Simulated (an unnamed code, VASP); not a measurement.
**YIn: VASP beside the unnamed code**

```
Y In
1.0
     3.54244    0.00000    0.00000
     0.00000    3.54244    0.00000
     0.00000    0.00000    4.19496
Y In
1 1
Cartesian
  0.0000 0.0000 0.0000
  1.7712 1.7712 2.0975
```

Alike in both runs: task single point; functional LDA; k mesh 11 × 11 × 9; occupations fermi-dirac, width 0.03 eV; collinear spin.

|  | VASP | unnamed code |
| --- | --- | --- |
| version | VASP 6.6.1 | unnamed code |
| potentials or method | VASP PAW LDA potentials, release 64 (Y_sv, In_d) | PAW with the unnamed code's default frozen-core files, scalar-relativistic |
| plane-wave cutoff (eV) | 520 | 499 |
| valence electrons in the cell | 24 | 24 |

```csv
,VASP,unnamed code,unnamed code less VASP
gap on the k mesh at the Fermi level (eV),none,none,-
pressure (GPa),-4.2,-4.2,-0.05
"traceless stress, the component that is largest in VASP (GPa)",-0.11,-0.12,-0.016
net moment per atom (μB),0.00,0.00,0.000
```

LDA's correlation is that of Perdew and Zunger in VASP and of Perdew and Wang (1992) in the unnamed code. A gap of «none» marks a metal or a gap that the smearing closes. The unnamed code's warnings: seeded moment not kept.

Time and hardware:

- unnamed code: 38 s of wall time on 1 thread of an Arm Neoverse N1, started by `dft run input.yaml --threads 1 --pin off --max-ram 3072MiB --backend cpu --events-out ev --progress --plain --runs-dir out`.

Each time is that of a single run on a shared host, so it is rough. A time includes anything else that the run computed. The unnamed code was a development build. These times show the scale of the cost.
